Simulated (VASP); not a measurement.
Al, 17 atoms in the cell. The cell holds a slab with vacuum, 17 atoms: a = 5.728 Å, b = 5.728 Å, c = 18.075 Å, α = 90.00°, β = 90.00°, γ = 90.00°. 

- Program: VASP 6.6.1
- Task: single point
- Functional: PBE
- Potentials or basis: VASP PAW PBE potentials, release 64 (Al)
- Cutoff: 400 eV
- k mesh: 3 × 3 × 1
- Occupations: fermi-dirac, width 0.15 eV
- Spin: no spin polarisation
- Dipole correction: no
- Further INCAR settings: ALGO = Normal; EDIFF = 1e-06; NBANDS = 40; NELMDL = -8

Potentials or basis: VASP PAW PBE potentials, release 64 (Al).

Launch:

```sh
$ cat potpaw_PBE.64/Al/POTCAR > POTCAR
$ mpirun -np 1 vasp_std > vasp.out
```

Hardware: 1 thread of Intel Xeon 8481C, on a shared host.

Task: How long does it take, and how much memory?

Result: Wall time 2.7 min on 1 thread of Intel Xeon 8481C (shared host), peak memory 0.44 GiB. Counts: scf iterations 23, k points 5.
